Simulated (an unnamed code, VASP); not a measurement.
## PtBr in VASP and in the unnamed code

```
Pt Br
1.0
     4.14383    0.00000    0.00000
    -2.07191    3.58866    0.00000
     0.00000    0.00000    6.63619
Pt Br
2 2
Direct
  0.33333 0.66667 0.00000
  0.66667 0.33333 0.50000
  0.33333 0.66667 0.38210
  0.66667 0.33333 0.88210
```

Alike in both runs: task relaxation of cell and atoms; functional PBE; k mesh 12 × 12 × 8; occupations gaussian, width 0.1 eV; no spin polarisation.

|  | VASP | unnamed code |
| --- | --- | --- |
| version | VASP 6.6.1 | unnamed code |
| potentials or method | VASP PAW PBE potentials, release 64 (Pt, Br) | scalar-relativistic, plane waves, PAW |
| plane-wave cutoff (eV) | 600 | 420 |
| valence electrons in the cell | 34 | 50 |

```csv
,VASP,unnamed code,unnamed code less VASP
"gap on the k mesh at the Fermi level, each at its own relaxed structure (eV)",none,none,-
relaxed volume (Å³/atom),24.56,24.46,-0.103
relaxed length of the cell vector where the two differ most in proportion (Å),7.582,7.615,+0.0338
```

A gap of «none» marks a metal or a gap that the smearing closes. VASP's potentials hold 34 valence electrons a cell and the unnamed code's 50, so a difference there can come from the potentials and not from the codes.

Neither program's run includes spin-orbit coupling.

Cost of the runs:

- unnamed code: 89 s of wall time on 1 thread of an AMD EPYC 9B45 (Zen 5), started by `dft run input.yaml --threads 1 --pin off --max-ram 2560MiB --backend cpu --events-out ev --progress --plain --runs-dir out`.

Each time is that of a single run on a host shared with other jobs, which can slow it. The unnamed code's time covers its whole relaxation, of 13 steps. The unnamed code was a development build. These times show the scale of the cost.
